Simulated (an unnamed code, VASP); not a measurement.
## Two plane-wave programs on Al9H

```
Al H
1.0
     5.70864    0.00000    0.00000
    -1.42716    9.70333    0.00000
     0.00000    0.00000   22.79027
Al H
18 2
Direct
  0.26622 0.06490 0.17551
  0.76622 0.06490 0.17551
  0.33548 0.34194 0.21922
  0.83548 0.34194 0.21922
  0.14934 0.59735 0.22796
  0.64934 0.59735 0.22796
  0.46319 0.85275 0.23670
  0.96319 0.85275 0.23670
  0.03199 0.12774 0.28083
  0.53199 0.12774 0.28083
  0.09980 0.40427 0.33011
  0.59980 0.40427 0.33011
  0.41443 0.65971 0.33698
  0.91443 0.65971 0.33698
  0.22632 0.91113 0.34493
  0.72632 0.91113 0.34493
  0.29626 0.18146 0.38570
  0.79626 0.18146 0.38570
  0.60628 0.39155 0.51734
  0.60628 0.45782 0.51734
```

Alike in both runs: task single point; functional PBE; k mesh 5 × 3 × 1; occupations gaussian, width 0.1 eV; no spin polarisation.

```csv
,VASP,unnamed code
version,VASP 6.6.1,unnamed code
potentials or method,"VASP PAW PBE potentials, release 64 (Al, H)","scalar-relativistic, plane waves, PAW"
plane-wave cutoff (eV),520,420
valence electrons in the cell,56,56
```

```csv
,VASP,unnamed code,unnamed code less VASP
gap on the k mesh at the Fermi level (eV),none,none,-
rms of the force components (eV/Å),0.895,0.889,-0.0063
"work function, face that differs most (eV)",4.16,4.16,-0.002
```

Atom by atom the forces differ by 0.006 eV/Å (rms over components). A gap of «none» marks a metal or a gap that the smearing closes.

Cost of the runs:

|  | VASP | unnamed code |
| --- | --- | --- |
| wall time | not given | 13 s |
| run on | 1 core | 1 thread |
| processor | Intel Xeon 8259CL | AMD EPYC 9R45 (Zen 5) |
| launch command | `mpirun -np 1 vasp_std > vasp.out` | `dft run input.yaml --threads 1 --pin off --max-ram 3072MiB --backend cpu --events-out ev --progress --plain --runs-dir out` |

Each run was timed once on a host shared with other jobs, which can slow it. A run may also have computed things that aren't shown. The unnamed code was a development build.
